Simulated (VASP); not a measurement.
# WC (Amm2) in VASP: further runs

WC is run at these levels: PBEsol; tasks: single point.

Everything below comes from runs of VASP 6.6.1. Logs are shortened: lines on timing, memory, paths and dates and some standing lists are left out, and cuts for length are marked.

**1. The cell of the first run**

The structure is orthorhombic, space group Amm2 (No. 38). The conventional cell has a = 2.829 Å, b = 2.886 Å, c = 5.049 Å, α = 90.00°, β = 90.00°, γ = 90.00°. Within 3.0 Å of W (site symmetry mm2) lie 6 C at 2.19 to 2.20 Å and 8 W at 2.83 to 2.91 Å. Within 3.0 Å of C (site symmetry mm2) lie 6 W at 2.19 to 2.20 Å and 8 C at 2.83 to 2.91 Å.

**2. Single point, PBEsol (strain -0.0050 x Voigt [1, -1, 0, 0, 0, 0])**

INCAR reads:

```
SYSTEM = WC
ALGO = Normal
EDIFF = 1E-6
ENCUT = 520
GGA = PS
ISIF = 2
ISMEAR = 0
LASPH = .True.
LCHARG = .False.
LREAL = .False.
LWAVE = .False.
NBANDS = 16
NELM = 100
PREC = Accurate
SIGMA = 0.15
```

KPOINTS reads:

```
k-points
0
Gamma
  18 18 16
  0 0 0
```

POSCAR reads:

```
WC
1.0
    2.8859989288      0.0000000000      0.0000000000
   -1.4429994644      2.5244674669      0.0000000000
    0.0000000000      0.0000000000      2.8290000000
W C
1 1
Direct
    0.0000000000      0.0000000000      0.0000000000
    0.6666666667      0.3333333333      0.5000000000
```

Potentials or basis: VASP PAW PBE potentials, release 64 (W_sv, C).

On the command line:

```bash
$ cat potpaw_PBE.64/W_sv/POTCAR potpaw_PBE.64/C/POTCAR > POTCAR
$ mpirun -np 1 vasp_std > vasp.out
```

OUTCAR:

```text
SYSTEM = WC
   EDIFF = 1E-6
   ENCUT = 520
   GGA = PS
   ISIF = 2
   ISMEAR = 0
   LASPH = .True.
   LREAL = .False.
   NELM = 100
   PREC = Accurate

 ion  position               nearest neighbor table
   1  0.000  0.000  0.000-   2 2.19   2 2.19   2 2.19   2 2.19   2 2.20   2 2.20
   2  0.667  0.333  0.500-   1 2.19   1 2.19   1 2.19   1 2.19   1 2.20   1 2.20

  LATTYP: Found a base centered orthorhombic cell.
 ALAT       =     2.8859989288
 B/A-ratio  =     1.7494583534
 C/A-ratio  =     0.9802498441

  Lattice vectors:

 A1 = (   1.4429994644,  -2.5244674669,   0.0000000000)
 A2 = (   1.4429994644,   2.5244674669,   0.0000000000)
 A3 = (   0.0000000000,   0.0000000000,   2.8290000000)

Analysis of symmetry for initial positions (statically):
=====================================================================
 Subroutine PRICEL returns:
 Original cell was already a primitive cell.

 Routine SETGRP: Setting up the symmetry group for a
 base centered orthorhombic supercell.

 Subroutine GETGRP returns: Found  4 space group operations
 (whereof  4 operations were pure point group operations)
 out of a pool of  8 trial point group operations.

The static configuration has the point symmetry C_2v.

Analysis of symmetry for dynamics (positions and initial velocities):
=====================================================================
 Subroutine PRICEL returns:
 Original cell was already a primitive cell.

 Routine SETGRP: Setting up the symmetry group for a
 base centered orthorhombic supercell.

 Subroutine GETGRP returns: Found  4 space group operations
 (whereof  4 operations were pure point group operations)
 out of a pool of  8 trial point group operations.

The dynamic configuration has the point symmetry C_2v.

 Subroutine INISYM returns: Found  4 space group operations
 (whereof  4 operations are pure point group operations),
 and found     1 'primitive' translations

----------------------------------------------------------------------------------------

                                     Primitive cell

  volume of cell :      20.6110

  direct lattice vectors                    reciprocal lattice vectors
     2.885998929  0.000000000  0.000000000     0.346500475  0.198061574  0.000000000
    -1.442999464  2.524467467  0.000000000     0.000000000  0.396123148  0.000000000
     0.000000000  0.000000000  2.829000000     0.000000000  0.000000000  0.353481796

  length of vectors
     2.885998929  2.907779814  2.829000000     0.399112724  0.396123148  0.353481796

  position of ions in fractional coordinates (direct lattice)
     0.000000000  0.000000000  0.000000000
     0.666666667  0.333333333  0.500000000

  ion indices of the primitive-cell ions
   primitive index   ion index
                 1           1
                 2           2

----------------------------------------------------------------------------------------

 KPOINTS: k-points

Automatic generation of k-mesh.
 Grid dimensions read from file:
 generate k-points for:   18   18   16

 Generating k-lattice:

  Cartesian coordinates                     Fractional coordinates (reciprocal lattice)
     0.019250026  0.011003421  0.000000000     0.055555556 -0.000000000  0.000000000
     0.000000000  0.022006842  0.000000000     0.000000000  0.055555556  0.000000000
     0.000000000  0.000000000  0.022092612     0.000000000  0.000000000  0.062500000

  Length of vectors
     0.022172929  0.022006842  0.022092612

  Shift w.r.t. Gamma in fractional coordinates (k-lattice)
     0.000000000  0.000000000  0.000000000

 Subroutine IBZKPT returns following result:
 ===========================================

 Found    819 irreducible k-points:

 Following reciprocal coordinates:
            Coordinates               Weight
  0.000000  0.000000  0.000000      1.000000
  0.055556  0.000000  0.000000      4.000000
  0.111111  0.000000  0.000000      4.000000
  0.166667  0.000000  0.000000      4.000000
  0.222222 -0.000000  0.000000      4.000000
  0.277778 -0.000000  0.000000      4.000000
[... 16 lines left out ...]
 -0.333333  0.055556  0.000000      4.000000
 -0.277778  0.055556  0.000000      4.000000
 [... further k-points ...]
   k-points           NKPTS =    819   k-points in BZ     NKDIM =    819   number of bands    NBANDS=     16
   number of dos      NEDOS =    301   number of ions     NIONS =      2
   total plane-waves  NPLWV =  13824
   dimension x,y,z NGX =    24 NGY =   24 NGZ =   24
   dimension x,y,z NGXF=    48 NGYF=   48 NGZF=   48
   ions per type =               1   1
   NGX,Y,Z   is equivalent  to a cutoff of  13.83, 13.72, 14.10 a.u.
   NGXF,Y,Z  is equivalent  to a cutoff of  27.65, 27.44, 28.21 a.u.
 SYSTEM =  WC
   PREC   = accura    normal or accurate (medium, high low for compatibility)
   ISTART =      0    job   : 0-new  1-cont  2-samecut
   ICHARG =      2    charge: 1-file 2-atom 10-const
   ISPIN  =      1    spin polarized calculation?
   LNONCOLLINEAR =      F non collinear calculations
   LSORBIT =      F    spin-orbit coupling
   LASPH  =      T    aspherical Exc in radial PAW
   ENCUT  =  520.0 eV  38.22 Ry    6.18 a.u.   5.37  5.41  5.26*2*pi/ulx,y,z
   NELM   =    100;   NELMIN=  2; NELMDL= -5     # of ELM steps
   EDIFF  = 0.1E-05   stopping-criterion for ELM
   LREAL  =      F    real-space projection
   EDIFFG = 0.1E-04   stopping-criterion for IOM
   NSW    =      0    number of steps for IOM
   IBRION =     -1    ionic relax: 0-MD 1-quasi-New 2-CG
   NFREE  =      0    steps in history (QN), initial steepest desc. (CG)
   ISIF   =      2    stress and relaxation
   ISYM   =      2    0-nonsym 1-usesym 2-fastsym
   POTIM  = 0.5000    time-step for ionic-motion
   TEBEG  =    0.0;   TEEND  =   0.0 temperature during run
   PSTRESS=    0.0 pullay stress
   NELECT =      18.0000    total number of electrons
   NUPDOWN=      -1.0000    fix difference up-down
   EMIN   =  10.00;   EMAX   =-10.00  energy-range for DOS
   EFERMI =   0.00;   METHOD = LEGACY
   ISMEAR =     0;   SIGMA  =   0.15  broadening in eV -4-tet -1-fermi 0-gaus
   EFERMI_NEDOS =   21; number of points for ismear=-14 and -15
   IALGO  =     38    algorithm
   IMIX   =      4    mixing-type and parameters
     AMIX     =   0.40;   BMIX     =  1.00
     AMIX_MAG =   1.60;   BMIX_MAG =  1.00
  volume/ion in A,a.u.               =      10.31        69.54
  Fermi-wavevector in a.u.,A,eV,Ry     =   1.564826  2.957092 33.316317  2.448680
  Thomas-Fermi vector in A             =   2.667392
   LORBIT       =      0    0 simple, 1 ext, 2 COOP (PROOUT), +10 PAW based schemes
   GGA     = PS    functional components
   LHFCALC =     F    Hartree Fock is set to
   AEXX    =    0.0000 exact exchange contribution
   IVDW    =     0    specifies the selected vdW correction
   LEPSILON=     F    determine dielectric tensor
   LRPA    =     F    only Hartree local field effects (RPA)
 non-spin polarized calculation
 Gauss-broadening in eV      SIGMA  =   0.15
  energy-cutoff  :      520.00
  volume of cell :       20.61
 maximum number of plane-waves:       580
 NGX is ok and might be reduce to    24

 number of electron      18.0000001 magnetization

 Free energy of the ion-electron system (eV)
  ---------------------------------------------------
  ext. energy  EPLUGINS =         0.00000000
  ---------------------------------------------------
  free energy    TOTEN  =       -23.89969457 eV

  energy without entropy =      -23.89615724  energy(sigma->0) =      -23.89792590

 E-fermi :  11.0324     XC(G=0): -13.9656

 val. band max:       11.0301842302   @ k =   0.4444   0.2222   0.0000
 cond. band min:      11.0356452176   @ k =   0.3333   0.3333   0.0625
 fundamental gap:      0.0054609875
 Fermi energy:        11.0323657141

 k-point     1 :       0.0000    0.0000    0.0000
  band No.  band energies     occupation
      1     -62.8906      2.00000
      2     -26.8760      2.00000
      3     -26.7828      2.00000
      4     -26.7619      2.00000
      5      -3.4505      2.00000
      6       6.6598      2.00000
[... 8 lines left out ...]
     15      25.4038      0.00000
     16      27.6932      0.00000

 k-point     2 :       0.0556    0.0000    0.0000
  band No.  band energies     occupation
      1     -62.8887      2.00000
      2     -26.8725      2.00000
      3     -26.7989      2.00000
      4     -26.7790      2.00000
      5      -3.3671      2.00000
      6       6.6919      2.00000
[... 8 lines left out ...]
     15      25.2084      0.00000
     16      27.8965      0.00000

 k-point     3 :       0.1111    0.0000    0.0000
  band No.  band energies     occupation
      1     -62.8834      2.00000
      2     -26.8721      2.00000
      3     -26.8624      2.00000
      4     -26.8009      2.00000
      5      -3.1236      2.00000
      6       6.6744      2.00000
[... 8 lines left out ...]
     15      24.8835      0.00000
     16      28.4139      0.00000

 k-point     4 :       0.1667    0.0000    0.0000
  band No.  band energies     occupation
      1     -62.8752      2.00000
      2     -26.9883      2.00000
      3     -26.8470      2.00000
      4     -26.8285      2.00000
      5      -2.7391      2.00000
      6       6.3130      2.00000
[... 8 lines left out ...]
     15      24.7111      0.00000
     16      29.1948      0.00000

 k-point     5 :       0.2222   -0.0000    0.0000
  band No.  band energies     occupation
      1     -62.8652      2.00000
      2     -27.1287      2.00000
      3     -26.8616      2.00000
      4     -26.8280      2.00000
      5      -2.2442      2.00000
      6       5.7609      2.00000
[... 8 lines left out ...]
     15      24.8577      0.00000
     16      29.3922      0.00000

 k-point     6 :       0.2778   -0.0000    0.0000
  band No.  band energies     occupation
      1     -62.8545      2.00000
      2     -27.2752      2.00000
      3     -26.8964      2.00000
      4     -26.8078      2.00000
      5      -1.6796      2.00000
      6       5.2048      2.00000
[... 8 lines left out ...]
     15      25.4196      0.00000
     16      28.9873      0.00000

 k-point     7 :       0.3333   -0.0000    0.0000
  band No.  band energies     occupation
      1     -62.8445      2.00000
      2     -27.4102      2.00000
      3     -26.9290      2.00000
      4     -26.7887      2.00000
      5      -1.0979      2.00000
      6       4.7132      2.00000
[... 8 lines left out ...]
     15      26.0362      0.00000
     16      27.8383      0.00000

 k-point     8 :       0.3889    0.0000    0.0000
  band No.  band energies     occupation
      1     -62.8363      2.00000
      2     -27.5184      2.00000
      3     -26.9553      2.00000
      4     -26.7730      2.00000
      5      -0.5689      2.00000
      6       4.3213      2.00000
[... 8 lines left out ...]
     15      25.3153      0.00000
     16      28.1386      0.00000

 k-point     9 :       0.4444   -0.0000    0.0000
  band No.  band energies     occupation
      1     -62.8309      2.00000
      2     -27.5882      2.00000
      3     -26.9724      2.00000
      4     -26.7628      2.00000
      5      -0.1835      2.00000
      6       4.0602      2.00000
[... 8 lines left out ...]
     15      24.2928      0.00000
     16      28.9350      0.00000
[... 172 lines left out ...]
 k-point    19 :       0.4444    0.0556    0.0000
  band No.  band energies     occupation
      1     -62.8291      2.00000
      2     -27.5979      2.00000
      3     -26.9931      2.00000
      4     -26.7594      2.00000
      5      -0.0316      2.00000
      6       4.0108      2.00000
[... 8 lines left out ...]
     15      24.1676      0.00000
     16      29.0966      0.00000

 k-point    20 :       0.5000    0.0556    0.0000
  band No.  band energies     occupation
      1     -62.8290      2.00000
      2     -27.5993      2.00000
      3     -26.9927      2.00000
      4     -26.7593      2.00000
      5      -0.0288      2.00000
      6       4.0061      2.00000
[... 8 lines left out ...]
     15      24.1478      0.00000
     16      29.0806      0.00000

 k-point    21 :      -0.4444    0.0556    0.0000
  band No.  band energies     occupation
      1     -62.8326      2.00000
      2     -27.5545      2.00000
      3     -26.9800      2.00000
      4     -26.7660      2.00000
      5      -0.3018      2.00000
      6       4.1785      2.00000
[... 8 lines left out ...]
     15      24.8710      0.00000
     16      28.4835      0.00000

 k-point    22 :      -0.3889    0.0556    0.0000
  band No.  band energies     occupation
      1     -62.8393      2.00000
      2     -27.4682      2.00000
      3     -26.9563      2.00000
      4     -26.7789      2.00000
      5      -0.7699      2.00000
      6       4.4978      2.00000
[... 8 lines left out ...]
     15      25.9115      0.00000
     16      27.7453      0.00000

 k-point    23 :      -0.3333    0.0556    0.0000
  band No.  band energies     occupation
      1     -62.8484      2.00000
      2     -27.3493      2.00000
      3     -26.9247      2.00000
      4     -26.7962      2.00000
      5      -1.3336      2.00000
      6       4.9310      2.00000
[... 8 lines left out ...]
     15      25.8121      0.00000
     16      28.3142      0.00000

 k-point    24 :      -0.2778    0.0556    0.0000
  band No.  band energies     occupation
      1     -62.8587      2.00000
      2     -27.2110      2.00000
      3     -26.8889      2.00000
      4     -26.8158      2.00000
      5      -1.9121      2.00000
      6       5.4476      2.00000
[... 8 lines left out ...]
     15      25.1132      0.00000
     16      29.2968      0.00000

 [... further k-points ...]

------------------------ aborting loop because EDIFF is reached ----------------------------------------

  FORCE on cell =-STRESS in cart. coord.  units (eV):
  Direction    XX          YY          ZZ          XY          YZ          ZX
  --------------------------------------------------------------------------------------
  -------------------------------------------------------------------------------------
  Total        0.3937055     -0.2765084      0.0953997      0.0000000      0.0000000      0.0000000
  in kB       30.6043540    -21.4941338      7.4158104      0.0000000      0.0000000      0.0000000
  external PRESSURE =       5.5086769 kB  Pullay stress =       0.0000000 kB

 VOLUME and BASIS-vectors are now :
 -----------------------------------------------------------------------------
  energy-cutoff  :      520.00
  volume of cell :       20.61
      direct lattice vectors                 reciprocal lattice vectors
     2.885998929  0.000000000  0.000000000     0.346500475  0.198061574  0.000000000
    -1.442999464  2.524467467  0.000000000     0.000000000  0.396123148  0.000000000
     0.000000000  0.000000000  2.829000000     0.000000000  0.000000000  0.353481796

 POSITION                                       TOTAL-FORCE (eV/Angst)
 -----------------------------------------------------------------------------------
      0.00000      0.00000      0.00000         0.000000     -0.058343      0.000000
      1.44300      0.84149      1.41450        -0.000000      0.058343      0.000000
 -----------------------------------------------------------------------------------
    total drift:                                0.000000      0.000049      0.000000

  FREE ENERGIE OF THE ION-ELECTRON SYSTEM (eV)
  ---------------------------------------------------
  free  energy   TOTEN  =       -23.8996945734 eV

  energy  without entropy=      -23.8961572364  energy(sigma->0) =      -23.89792590
```

Wall time 88 s (1 thread of Intel Xeon Platinum 8488C (Sapphire Rapids), shared host); peak memory 0.36 GiB.

Results:

```yaml
Free_energy: -23.8997 eV
Pressure: 0.6 GPa
Largest_force: 0.058 eV/Å
Band_gap_on_the_k_mesh: zero (bands 9 and 10 overlap by 1.18 eV)
```

Forces in eV/Å, atoms in the order of the input:
```
W    0.000 -0.058  0.000
C    0.000  0.058  0.000
```

Levels at points of the mesh, in eV from the Fermi level:
```csv
k point,band 5,band 6,band 7,band 8,band 9,band 10,band 11,band 12,band 13,band 14
"(0.00, 0.00, 0.00)",-14.48,-4.37,-3.45,-3.28,0.12,3.24,3.28,5.64,5.74,6.45
"(0.50, 0.00, 0.00)",-11.07,-7.07,-3.64,-3.61,-0.48,2.33,4.55,4.97,6.90,9.74
"(0.00, 0.50, 0.00)",-11.12,-7.09,-3.65,-3.64,-0.39,2.41,4.56,4.93,6.93,9.72
"(0.00, 0.00, 0.50)",-10.36,-8.72,-2.06,-2.01,-0.70,-0.51,3.73,4.48,4.61,10.01
"(0.50, 0.00, 0.50)",-11.29,-6.51,-4.40,-4.19,0.34,4.49,5.39,6.71,9.29,10.26
"(0.00, 0.50, 0.50)",-11.31,-6.51,-4.28,-4.20,0.23,4.45,5.35,6.76,9.27,10.11
```

Caveat: the cell differs from its parent crystal (strain -0.0050 x Voigt [1, -1, 0, 0, 0, 0]); the stress differs along the axes, from -2 to 3 GPa; the PAW data sets were made with another functional, which shifts forces and pressure a little; spin-orbit coupling is left out, which moves the levels of the heavy elements.

(Part 1 of 2 ends here.)
